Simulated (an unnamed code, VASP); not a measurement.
# SnO2: VASP beside the unnamed code

```xyz
3
Lattice="1.7465 1.0083 4.4165 -1.7465 1.0083 4.4165 0.0000 -2.0166 4.4165" Properties=species:S:1:pos:R:3 pbc="T T T"
Sn    0.0000    0.0000    6.6248
O     0.0000    0.0000    3.1424
O     0.0000    0.0000   10.1072
```

Change from the starting cell: strain +0.080 along x and y, -0.080 along z, atoms carried along.

Alike in both runs: task single point; functional r2SCAN; k mesh 12 × 12 × 12; occupations gaussian, width 0.05 eV; no spin polarisation.

```csv
,VASP,unnamed code
version,VASP 6.6.1,unnamed code
potentials or method,"VASP PAW PBE potentials, release 64 (Sn_d, O)","scalar-relativistic, plane waves, PAW"
plane-wave cutoff (eV),520,500
valence electrons in the cell,26,26
```

```tsv
	VASP	unnamed code	unnamed code less VASP
gap on the k mesh at the Fermi level (eV)	0.75	0.76	+0.010
least direct gap on the mesh (eV)	0.78	0.79	+0.009
pressure (GPa)	-21.3	-21.8	-0.55
traceless stress, the component that is largest in VASP (GPa)	13.20	13.67	+0.469
rms of the force components (eV/Å)	0.320	0.344	+0.0243
```

VASP's potentials were made for PBE, not for r2SCAN. Atom by atom the forces differ by 0.024 eV/Å (rms over components).

Cost of the runs:

|  | VASP | unnamed code |
| --- | --- | --- |
| wall time | not given | 14 s |
| run on | 1 core | 1 thread |
| processor | Intel Xeon 8259CL | Intel Xeon at 2.7 GHz |
| launch command | `mpirun -np 1 vasp_std > vasp.out` | `dft run input.yaml --threads 1 --pin off --max-ram 2560MiB --backend cpu --events-out ev --progress --plain --runs-dir out` |

Each time is that of a single run on a host shared with other jobs, which can slow it. A time includes anything else that the run computed. The unnamed code was a development build. These times show the scale of the cost.
